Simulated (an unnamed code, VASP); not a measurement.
**Ga: VASP beside the unnamed code**

```
CELL_PARAMETERS angstrom
2.25535 -3.82240 0.00000
2.25535 3.82240 0.00000
0.00000 0.00000 4.65220
ATOMIC_POSITIONS crystal
Ga 0.15250 0.84750 0.07850
Ga 0.65250 0.34750 0.42150
Ga 0.84750 0.15250 0.92150
Ga 0.34750 0.65250 0.57850
```

Change from the starting cell: zz strain of +3 %.

Alike in both runs: task single point; functional PBE; k mesh 9 × 9 × 8; occupations fermi-dirac, width 0.05 eV; no spin polarisation.

|  | VASP | unnamed code |
| --- | --- | --- |
| version | VASP 6.6.1 | unnamed code |
| potentials or method | VASP PAW PBE potentials, release 64 (Ga_d), cutoff 520 eV | all-electron LAPW, scalar-relativistic |

|  | VASP | unnamed code | unnamed code less VASP |
| --- | --- | --- | --- |
| pressure (GPa) | 0.9 | 0.8 | -0.11 |
| traceless stress, the component that is largest in VASP (GPa) | 2.72 | 2.69 | -0.031 |
| rms of the force components (eV/Å) | 0.297 | 0.296 | -0.0010 |

Atom by atom the forces differ by 0.001 eV/Å (rms over components). The unnamed code ran all-electron here, and VASP with PAW potentials.

Time and hardware:

- unnamed code: 186 s of wall time on 1 thread of an Arm Neoverse V1, started by `dft run input.yaml --threads 1 --pin off --max-ram 6144MiB --backend cpu --events-out ev --progress --plain --runs-dir out`.

Each run was timed once on a shared host, so it is rough. A time includes anything else that the run computed. The unnamed code was a development build. These times show the scale of the cost.
